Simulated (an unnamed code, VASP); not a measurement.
## ZnSe in VASP and in the unnamed code

```xyz
2
Lattice="0.0000 2.7474 2.7474 2.7474 0.0000 2.7474 2.7474 2.7474 0.0000" Properties=species:S:1:pos:R:3 pbc="T T T"
Zn    0.0000    0.0000    0.0000
Se    1.3737    1.3737    1.3737
```

Change from the starting cell: hydrostatic strain -3.0%.

Alike in both runs: task single point; functional HSE06; k mesh 6 × 6 × 6; no spin polarisation.

|  | VASP | unnamed code |
| --- | --- | --- |
| version | VASP 6.6.1 | unnamed code |
| potentials or method | VASP PAW PBE potentials, release 64 (Zn, Se) | plane waves, PAW |
| plane-wave cutoff (eV) | 520 | 420 |
| occupations | gaussian, width 0.01 eV | fixed |
| valence electrons in the cell | 18 | 28 |

```csv
,VASP,unnamed code,unnamed code less VASP
gap on the k mesh at the Fermi level (eV),2.84,2.84,+0.007
pressure (GPa),8.8,8.8,-0.01
```

VASP's potentials hold 18 valence electrons a cell and the unnamed code's 28, so a difference there can come from the potentials and not from the codes. The unnamed code's warnings: stress exchange threshold loose, stress scf threshold loose.

Time and hardware:

|  | VASP | unnamed code |
| --- | --- | --- |
| wall time | not given | 57 s |
| run on | 1 core | 2 threads |
| processor | Intel Xeon 8259CL | AMD EPYC 7R13 (Zen 3) |
| GPUs | none | 1 NVIDIA H100 GPU |
| launch command | `mpirun -np 1 vasp_std > vasp.out` | not recorded |

Each time is that of a single run on a host shared with other jobs, which can slow it. A time includes anything else that the run computed. The unnamed code was a development build. These times show the scale of the cost.
